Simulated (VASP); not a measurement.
# Zn4SO3 (Cm) in VASP: single point with PBEsol

Aim: the single point of Zn4SO3 with PBEsol.

Program: VASP 6.6.1. These are calculated values, not measurements. Logs are shortened: lines on timing, memory, paths and dates and some standing lists are left out, and cuts for length are marked.

## Step 1: The cell of the first run

Symmetry: Cm, No. 8, monoclinic system. The conventional cell has a = 12.341 Å, b = 3.391 Å, c = 5.774 Å, α = 90.00°, β = 117.39°, γ = 90.00°. Within 2.7 Å of Zn (site symmetry m) lie 3 O at 2.00 to 2.03 Å and 1 S at 2.24 Å. Within 2.7 Å of Zn (site symmetry m) lie 4 O at 2.03 to 2.06 Å. Within 2.6 Å of Zn (site symmetry m) lie 3 O at 1.99 to 2.00 Å and 1 S at 2.23 Å. Within 2.6 Å of Zn (site symmetry m) lie 2 O at 1.96 to 1.98 Å and 2 S at 2.22 Å. Within 2.9 Å of S (site symmetry m) lie 4 Zn at 2.22 to 2.24 Å. O (site symmetry m) has 4 Zn at 1.98 to 2.03 Å within 2.6 Å. O (site symmetry m) has 4 Zn at 2.00 to 2.06 Å within 2.7 Å. O (site symmetry m) has 4 Zn at 1.96 to 2.04 Å within 2.6 Å.

## Step 2: Single point, PBEsol

Input file INCAR:

```
SYSTEM = Zn4SO3
PREC = Accurate ; ENCUT = 600
EDIFF = 1E-6 ; ISMEAR = 0
SIGMA = 0.1 ; LREAL = .False.
LASPH = .True. ; NELM = 120
ALGO = Normal ; ISIF = 2
LWAVE = .False. ; LCHARG = .False.
GGA = PS ; NBANDS = 46
GGA_COMPAT = .False.
```

Input file KPOINTS:

```
regular mesh
0
Gamma
  4 4 4
  0 0 0
```

Input file POSCAR:

```
Zn4SO3
1.0
   -3.3908436574      0.0000000000      0.0000000000
    0.0000000000      5.7742753202     -0.0256630617
    1.6954218287     -2.8632974759     -5.4657966298
Zn S O
4 1 3
Direct
    0.0182323402      0.3435652153      0.0364646805
    0.4959138178      0.8391441259     -0.0081723645
    0.7525411961      0.4452392853      0.5050823923
    0.2266162482      0.8664776155      0.4532324964
    0.8134511910      0.1364419348      0.6269023819
    0.3103066102      0.6449051465      0.6206132204
    0.5703954862      0.2396959016      0.1407909724
    0.0485431103      0.7205307753      0.0970862206
```

Potentials or basis: VASP PAW PBE potentials, release 64 (Zn, S, O).

Started as:

```bash
$ cat potpaw_PBE.64/Zn/POTCAR potpaw_PBE.64/S/POTCAR potpaw_PBE.64/O/POTCAR > POTCAR
$ mpirun -np 1 vasp_std > vasp.out
```

OUTCAR:

```text
SYSTEM = Zn4SO3
   PREC = Accurate
   ENCUT = 600
   EDIFF = 1E-6
   ISMEAR = 0
   LREAL = .False.
   LASPH = .True.
   NELM = 120
   ISIF = 2
   GGA = PS

 ion  position               nearest neighbor table
   1  0.018  0.344  0.036-   7 2.00   7 2.00   8 2.03   5 2.24   4 2.93
   2  0.496  0.839  0.992-   6 2.03   8 2.04   8 2.04   7 2.06
   3  0.753  0.445  0.505-   6 1.99   6 1.99   7 2.00   5 2.23
   4  0.227  0.866  0.453-   8 1.96   6 1.98   5 2.22   5 2.22   1 2.93
   5  0.813  0.136  0.627-   4 2.22   4 2.22   3 2.23   1 2.24
   6  0.310  0.645  0.621-   4 1.98   3 1.99   3 1.99   2 2.03
   7  0.570  0.240  0.141-   1 2.00   1 2.00   3 2.00   2 2.06
   8  0.049  0.721  0.097-   4 1.96   1 2.03   2 2.04   2 2.04

  LATTYP: Found a base centered monoclinic cell.
 ALAT       =    12.3407301622
 B/A-ratio  =     0.2747684791
 C/A-ratio  =     0.4679084845
 COS(beta)  =    -0.4600987680

  Lattice vectors:

 A1 = (   1.6954218287,  -2.8632974759,  -5.4657966298)
 A2 = (  -1.6954218287,  -2.8632974759,  -5.4657966298)
 A3 = (   0.0000000000,   5.7742753202,  -0.0256630617)

Analysis of symmetry for initial positions (statically):
=====================================================================
 Subroutine PRICEL returns:
 Original cell was already a primitive cell.

 Routine SETGRP: Setting up the symmetry group for a
 base centered monoclinic supercell.

 Subroutine GETGRP returns: Found  2 space group operations
 (whereof  2 operations were pure point group operations)
 out of a pool of  4 trial point group operations.

The static configuration has the point symmetry C_1h.

Analysis of symmetry for dynamics (positions and initial velocities):
=====================================================================
 Subroutine PRICEL returns:
 Original cell was already a primitive cell.

 Routine SETGRP: Setting up the symmetry group for a
 base centered monoclinic supercell.

 Subroutine GETGRP returns: Found  2 space group operations
 (whereof  2 operations were pure point group operations)
 out of a pool of  4 trial point group operations.

The dynamic configuration has the point symmetry C_1h.

 Subroutine INISYM returns: Found  2 space group operations
 (whereof  2 operations are pure point group operations),
 and found     1 'primitive' translations

----------------------------------------------------------------------------------------

                                     Primitive cell

  volume of cell :     107.2676

  direct lattice vectors                    reciprocal lattice vectors
    -3.390843657  0.000000000  0.000000000    -0.294911857 -0.000405618 -0.091265488
     0.000000000  5.774275320 -0.025663062     0.000000000  0.172779636 -0.090511874
     1.695421829 -2.863297476 -5.465796630     0.000000000 -0.000811237 -0.182530975

  length of vectors
     3.390843657  5.774332348  6.399051524     0.308711123  0.195051793  0.182532778

  position of ions in fractional coordinates (direct lattice)
     0.018232340  0.343565215  0.036464681
     0.495913818  0.839144126  0.991827636
     0.752541196  0.445239285  0.505082392
     0.226616248  0.866477616  0.453232496
     0.813451191  0.136441935  0.626902382
     0.310306610  0.644905147  0.620613220
     0.570395486  0.239695902  0.140790972
     0.048543110  0.720530775  0.097086221

  ion indices of the primitive-cell ions
   primitive index   ion index
                 1           1
                 2           2
                 3           3
                 4           4
                 5           5
                 6           6
                 7           7
                 8           8

----------------------------------------------------------------------------------------

 KPOINTS: regular mesh

Automatic generation of k-mesh.
 Grid dimensions read from file:
 generate k-points for:    4    4    4

 Generating k-lattice:

  Cartesian coordinates                     Fractional coordinates (reciprocal lattice)
    -0.073727964 -0.000101405 -0.022816372     0.250000000  0.000000000  0.000000000
     0.000000000  0.043194909 -0.022627968     0.000000000  0.250000000 -0.000000000
     0.000000000 -0.000202809 -0.045632744     0.000000000  0.000000000  0.250000000

  Length of vectors
     0.077177781  0.048762948  0.045633194

  Shift w.r.t. Gamma in fractional coordinates (k-lattice)
     0.000000000  0.000000000  0.000000000

 Subroutine IBZKPT returns following result:
 ===========================================

 Found     24 irreducible k-points:

 Following reciprocal coordinates:
            Coordinates               Weight
  0.000000  0.000000  0.000000      1.000000
  0.250000  0.000000  0.000000      4.000000
  0.500000  0.000000  0.000000      2.000000
  0.000000  0.250000  0.000000      2.000000
  0.250000  0.250000  0.000000      4.000000
  0.500000  0.250000  0.000000      4.000000
[... 16 lines left out ...]
  0.000000  0.250000  0.500000      2.000000
  0.000000  0.500000  0.500000      1.000000
   k-points           NKPTS =     24   k-points in BZ     NKDIM =     24   number of bands    NBANDS=     46
   number of dos      NEDOS =    301   number of ions     NIONS =      8
   total plane-waves  NPLWV =  72576
   dimension x,y,z NGX =    28 NGY =   48 NGZ =   54
   dimension x,y,z NGXF=    56 NGYF=   96 NGZF=  108
   ions per type =               4   1   3
   NGX,Y,Z   is equivalent  to a cutoff of  13.73, 13.82, 14.03 a.u.
   NGXF,Y,Z  is equivalent  to a cutoff of  27.46, 27.64, 28.06 a.u.
 SYSTEM =  Zn4SO3
   PREC   = accura    normal or accurate (medium, high low for compatibility)
   ISTART =      0    job   : 0-new  1-cont  2-samecut
   ICHARG =      2    charge: 1-file 2-atom 10-const
   ISPIN  =      1    spin polarized calculation?
   LNONCOLLINEAR =      F non collinear calculations
   LSORBIT =      F    spin-orbit coupling
   LASPH  =      T    aspherical Exc in radial PAW
   ENCUT  =  600.0 eV  44.10 Ry    6.64 a.u.   6.77 11.53 12.78*2*pi/ulx,y,z
   NELM   =    120;   NELMIN=  2; NELMDL= -5     # of ELM steps
   EDIFF  = 0.1E-05   stopping-criterion for ELM
   LREAL  =      F    real-space projection
   EDIFFG = 0.1E-04   stopping-criterion for IOM
   NSW    =      0    number of steps for IOM
   IBRION =     -1    ionic relax: 0-MD 1-quasi-New 2-CG
   NFREE  =      0    steps in history (QN), initial steepest desc. (CG)
   ISIF   =      2    stress and relaxation
   ISYM   =      2    0-nonsym 1-usesym 2-fastsym
   POTIM  = 0.5000    time-step for ionic-motion
   TEBEG  =    0.0;   TEEND  =   0.0 temperature during run
   PSTRESS=    0.0 pullay stress
   NELECT =      72.0000    total number of electrons
   NUPDOWN=      -1.0000    fix difference up-down
   EMIN   =  10.00;   EMAX   =-10.00  energy-range for DOS
   EFERMI =   0.00;   METHOD = LEGACY
   ISMEAR =     0;   SIGMA  =   0.10  broadening in eV -4-tet -1-fermi 0-gaus
   EFERMI_NEDOS =   21; number of points for ismear=-14 and -15
   IALGO  =     38    algorithm
   IMIX   =      4    mixing-type and parameters
     AMIX     =   0.40;   BMIX     =  1.00
     AMIX_MAG =   1.60;   BMIX_MAG =  1.00
  volume/ion in A,a.u.               =      13.41        90.48
  Fermi-wavevector in a.u.,A,eV,Ry     =   1.433385  2.708704 27.954418  2.054592
  Thomas-Fermi vector in A             =   2.552909
   LORBIT       =      0    0 simple, 1 ext, 2 COOP (PROOUT), +10 PAW based schemes
   GGA     = PS    functional components
   LHFCALC =     F    Hartree Fock is set to
   AEXX    =    0.0000 exact exchange contribution
   IVDW    =     0    specifies the selected vdW correction
   LEPSILON=     F    determine dielectric tensor
   LRPA    =     F    only Hartree local field effects (RPA)
 non-spin polarized calculation
 Gauss-broadening in eV      SIGMA  =   0.10
  energy-cutoff  :      600.00
  volume of cell :      107.27
 maximum number of plane-waves:      3605
   NGX = 13   NGY = 23   NGZ = 25

 number of electron      71.9999999 magnetization

 Free energy of the ion-electron system (eV)
  ---------------------------------------------------
  ext. energy  EPLUGINS =         0.00000000
  ---------------------------------------------------
  free energy    TOTEN  =       -35.95603235 eV

  energy without entropy =      -35.95291497  energy(sigma->0) =      -35.95447366

 E-fermi :   2.2764     XC(G=0): -10.9125

 val. band max:        2.2644514546   @ k =   0.0000   0.0000   0.0000
 cond. band min:       3.3954142431   @ k =   0.0000   0.0000   0.2500
 fundamental gap:      1.1309627885
 Fermi energy:         2.2764169436

 k-point     1 :       0.0000    0.0000    0.0000
  band No.  band energies     occupation
      1     -16.1907      2.00000
      2     -15.6963      2.00000
      3     -15.6121      2.00000
      4     -10.8558      2.00000
      5      -4.6965      2.00000
      6      -4.6657      2.00000
[... 38 lines left out ...]
     45      11.1452      0.00000
     46      11.9661      0.00000

 k-point     2 :       0.2500    0.0000    0.0000
  band No.  band energies     occupation
      1     -16.0013      2.00000
      2     -15.6488      2.00000
      3     -15.5745      2.00000
      4     -10.5965      2.00000
      5      -4.5734      2.00000
      6      -4.4647      2.00000
[... 38 lines left out ...]
     45      10.4570      0.00000
     46      11.3068      0.00000

 k-point     3 :       0.5000    0.0000    0.0000
  band No.  band energies     occupation
      1     -15.7314      2.00000
      2     -15.6318      2.00000
      3     -15.5771      2.00000
      4     -10.2947      2.00000
      5      -4.5317      2.00000
      6      -4.5104      2.00000
[... 1018 lines left out ...]
     45      11.2061      0.00000
     46      11.4288      0.00000

 k-point    24 :       0.0000    0.5000    0.5000
  band No.  band energies     occupation
      1     -16.0025      2.00000
      2     -15.8404      2.00000
      3     -15.6586      2.00000
      4     -10.9306      2.00000
      5      -4.7348      2.00000
      6      -4.5906      2.00000
[... 38 lines left out ...]
     45      11.0688      0.00000
     46      11.2414      0.00000

------------------------ aborting loop because EDIFF is reached ----------------------------------------

  FORCE on cell =-STRESS in cart. coord.  units (eV):
  Direction    XX          YY          ZZ          XY          YZ          ZX
  --------------------------------------------------------------------------------------
  -------------------------------------------------------------------------------------
  Total        0.3768676      0.2686655      0.3490901      0.0000000      0.0060224      0.0000000
  in kB        5.6289926      4.0128587      5.2141007      0.0000000      0.0899517      0.0000000
  external PRESSURE =       4.9519840 kB  Pullay stress =       0.0000000 kB

 VOLUME and BASIS-vectors are now :
 -----------------------------------------------------------------------------
  energy-cutoff  :      600.00
  volume of cell :      107.27
      direct lattice vectors                 reciprocal lattice vectors
    -3.390843657  0.000000000  0.000000000    -0.294911857 -0.000405618 -0.091265488
     0.000000000  5.774275320 -0.025663062     0.000000000  0.172779636 -0.090511874
     1.695421829 -2.863297476 -5.465796630     0.000000000 -0.000811237 -0.182530975

 POSITION                                       TOTAL-FORCE (eV/Angst)
 -----------------------------------------------------------------------------------
      0.00000      1.87943     -0.20813         0.000000      0.000780      0.000134
     -0.00000      2.00555     -5.44266        -0.000000      0.008349     -0.006312
     -1.69542      1.12473     -2.77210         0.000000     -0.013466      0.000153
     -0.00000      3.70554     -2.49951        -0.000000     -0.003875      0.002105
     -1.69542     -1.00715     -3.43002         0.000000      0.011493     -0.010458
      0.00000      1.94686     -3.40870        -0.000000      0.002175     -0.014425
     -1.69542      0.98094     -0.77569         0.000000     -0.013580      0.010927
     -0.00000      3.88256     -0.54914        -0.000000      0.008124      0.017877
 -----------------------------------------------------------------------------------
    total drift:                               -0.000079     -0.000227      0.000554

  FREE ENERGIE OF THE ION-ELECTRON SYSTEM (eV)
  ---------------------------------------------------
  free  energy   TOTEN  =       -35.9560323524 eV

  energy  without entropy=      -35.9529149652  energy(sigma->0) =      -35.95447366
```

Run time: 3.2 min. Hardware: 1 thread of Intel Xeon 8481C, shared host; peak memory 0.32 GiB.

Results:

* Free energy: -35.9560 eV
* Pressure: 0.5 GPa
* Largest force: 0.020 eV/Å
* Band gap on the k mesh: 0.06 eV

Forces on the atoms (eV/Å):
```
Zn   0.000  0.001  0.000
Zn   0.000  0.008 -0.006
Zn   0.000 -0.013  0.000
Zn   0.000 -0.004  0.002
S    0.000  0.011 -0.010
O    0.000  0.002 -0.014
O    0.000 -0.014  0.011
O    0.000  0.008  0.018
```

Stress tensor (GPa, compression positive):
```
0.56 0.00 0.00
0.00 0.40 0.01
0.00 0.01 0.52
```

Caveat: the k points lie up to 0.48 Å⁻¹ apart; the smearing spreads over this small gap; semilocal functionals underestimate gaps, and a narrow one can read as zero; the PAW data sets were made with another functional, which shifts forces and pressure a little.

The gap in the log of VASP goes by the Fermi energy; the results here count the filled bands.